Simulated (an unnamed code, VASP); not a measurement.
## Al2B3P5: VASP beside the unnamed code

```
CELL_PARAMETERS angstrom
-1.71750 1.71750 12.78662
1.71750 -1.71750 12.78662
1.71750 1.71750 -12.78662
ATOMIC_POSITIONS crystal
Al 0.39649 0.39649 0.00000
Al 0.60351 0.60351 0.00000
B 0.00000 0.00000 0.00000
B 0.79315 0.79315 0.00000
B 0.20685 0.20685 0.00000
P 0.33582 0.83582 0.50000
P 0.75000 0.25000 0.50000
P 0.16418 0.66418 0.50000
P 0.54281 0.04281 0.50000
P 0.95719 0.45719 0.50000
```

Alike in both runs: functional PBE; k mesh 8 × 8 × 8; occupations gaussian, width 0.1 eV; no spin polarisation.

The unnamed code relaxed the structure, and its values are those at the end. VASP's run is a single point on that final structure, the one shown.

|  | VASP | unnamed code |
| --- | --- | --- |
| version | VASP 6.6.1 | unnamed code |
| potentials or method | VASP PAW PBE potentials, release 64 (Al, B, P) | scalar-relativistic, plane waves, PAW |
| plane-wave cutoff (eV) | 520 | 420 |
| valence electrons in the cell | 40 | 40 |

|  | VASP | unnamed code | unnamed code less VASP |
| --- | --- | --- | --- |
| gap on the k mesh at the Fermi level (eV) | 0.62 | 0.62 | +0.002 |
| least direct gap on the mesh (eV) | 0.63 | 0.64 | +0.002 |
| pressure (GPa) | -0.1 | 0.0 | +0.15 |

Time and hardware:

|  | VASP | unnamed code |
| --- | --- | --- |
| wall time | not given | 56 s |
| run on | 1 core | 4 threads |
| processor | Intel Xeon Platinum 8259CL (Skylake/Cascade Lake) | Arm Neoverse V1 |
| launch command | `mpirun -np 1 vasp_std > vasp.out` | `dft run input.yaml --threads 4 --pin off --max-ram 8192MiB --backend cpu --events-out ev --progress --plain --runs-dir out` |

Each time is that of a single run on a shared host, so it is rough. The unnamed code's time covers its whole relaxation, of 6 steps. The unnamed code was a development build. These times show the scale of the cost.
